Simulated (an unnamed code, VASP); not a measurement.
**Two plane-wave programs on GaAs**

The input INCAR:

```
PREC = Accurate
ENCUT = 450
EDIFF = 1E-7
ISMEAR = 0
SIGMA = 0.02
LREAL = F
LASPH = T
NELM = 120
ALGO = Normal
ISIF = 2
LWAVE = F
LCHARG = F
GGA = PS
IBRION = 2
NSW = 60
EDIFFG = -0.002
GGA_COMPAT = F
NELMIN = 4
```

Contents of KPOINTS:

```
regular mesh
0
Gamma
  9 9 9
```

POSCAR

```
GaAs
1.0
    0.0439498094      2.8641337710      2.8641337710
    2.8641337710      0.0439498094      2.8641337710
    2.8641337710      2.8641337710      0.0439498094
Ga As
1 1
Direct
    0.0010573347      0.0010573347      0.0010573347
    0.2489426653      0.2489426653      0.2489426653
```

Input for the unnamed code:

```yaml
crystal:
  lattice:
    - [0.0439498136, 2.8641337736, 2.8641337736]
    - [2.8641337736, 0.0439498136, 2.8641337736]
    - [2.8641337736, 2.8641337736, 0.0439498136]
  atoms:
    - { symbol: Ga, position: [0.0010573347, 0.0010573347, 0.0010573347] }
    - { symbol: As, position: [0.2489426653, 0.2489426653, 0.2489426653] }
basis:
  ecutwfc: 420
kpoints:
  mp_grid: { grid: [9, 9, 9] }
hamiltonian:
  xc: pbesol
  pseudopotentials: { kind: paw }
scf:
  occupations: { method: gaussian, width: 0.02 }
output:
  forces: true
  stress: true
  eigenvalues: true
relax:
  adjacent_minimum: "off"
  f_tol: 0.002
  max_steps: 40
```

Change from the starting cell: strained cell.

Alike in both runs: task relaxation of the atoms; functional PBEsol; k mesh 9 × 9 × 9; occupations gaussian, width 0.02 eV; no spin polarisation.

|  | VASP | unnamed code |
| --- | --- | --- |
| version | VASP 6.6.1 | unnamed code |
| potentials or method | VASP PAW PBE potentials, release 64 (Ga_d, As) | scalar-relativistic, plane waves, PAW |
| plane-wave cutoff (eV) | 450 | 420 |
| valence electrons in the cell | 18 | 28 |

VASP gave:

* gap on the k mesh at the Fermi level, each at its own relaxed structure (eV): 0.27

Question: Which values does the unnamed code return?

Answer: gap on the k mesh at the Fermi level, each at its own relaxed structure (eV): 0.25.

VASP's potentials were made for PBE, not for PBEsol. VASP's potentials hold 18 valence electrons a cell and the unnamed code's 28, so a difference there can come from the potentials and not from the codes. The unnamed code's warnings: stress scf threshold loose.

How long it took:

|  | unnamed code | VASP |
| --- | --- | --- |
| wall time | 3.4 s | not given |
| run on | 4 threads | 1 core |
| processor | Intel Xeon Platinum 8259CL (Skylake/Cascade Lake) | virtual AMD Turin |
| launch command | `dft run input.yaml --threads 4 --pin off --max-ram 10240MiB --backend cpu --events-out ev --progress --plain --runs-dir out` | `mpirun -np 1 vasp_std > vasp.out` |

Each time is that of a single run on a shared host, so it is rough. The unnamed code's time covers its whole relaxation, of 2 steps. The unnamed code was a development build. These times show the scale of the cost.
